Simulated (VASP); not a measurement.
Runs of VASP 6.6.1 on TiTe. The structure is that of space group Fm-3m (No. 225), or close to it. The cells are those of the table. 

```tsv
task	level	cell	cutoff (eV)	gap on the mesh (eV)	pressure (GPa)	relaxed volume (Å³/atom)
single point	PBE	a = 4.225 Å, angles 60.0°, 2 atoms	500	none	-8.9	-
relaxation of cell and atoms	PBEsol	relaxed from a = 4.313 Å, angles 60.0°, 2 atoms	500	-	0.0	21.56
single point	PBE	a = 4.313 Å, angles 60.0°, 2 atoms	500	none	-10.6	-
single point	RPBE	a = 4.035 Å, angles 60.0°, 2 atoms	520	none	0.0	-
single point	PBE	a = 4.255 Å, angles 60.0°, 2 atoms	500	none	(a)	-
single point	r2SCAN	a = 3.990 Å, angles 60.0°, 2 atoms	550	none	0.2	-
single point	PBEsol	a = 3.935 Å, angles 60.0°, 2 atoms	500	none	(b)	-
relaxation of cell and atoms	revPBE	relaxed from a = 4.313 Å, angles 60.0°, 2 atoms	600	-	0.0	23.03
```

Alike in all rows: potentials or basis VASP PAW PBE potentials, release 64 (Ti_sv, Te); no spin polarisation; k mesh 8 × 8 × 8; smearing fermi-dirac 0.05 eV.

Q: Estimate the missing entries.

A: (a) -9.6; (b) 0.1.

Caveats: spin-orbit coupling is left out, which moves the levels of the heavy elements; the PAW data sets were made with another functional, which shifts forces and pressure a little (some runs); the volume moved by over 15 % at a fixed basis, so the end points are rough (some runs); the bands computed are all filled at some k points, so no gap is given (some runs).

A k mesh can miss the band edges, and the runs leave out spin-orbit coupling on Te.

A gap of «none» marks levels without a gap at the run's occupations.

Wall times with 2 atoms in the input: PBEsol single point, 15 s; RPBE single point, 22 s; PBE single point (3 runs), 26 s to 3.2 min each; PBEsol cell relaxation, 36 s; r2SCAN single point, 48 s; revPBE cell relaxation, 2.1 min. They ran on one MPI rank of Intel Xeon 6975P-C or Intel Xeon Platinum 8488C (Sapphire Rapids). Launch command: `mpirun -np 1 vasp_std > vasp.out`. Each time covers all that its run computed. The hosts were shared with other jobs, which can slow a run.
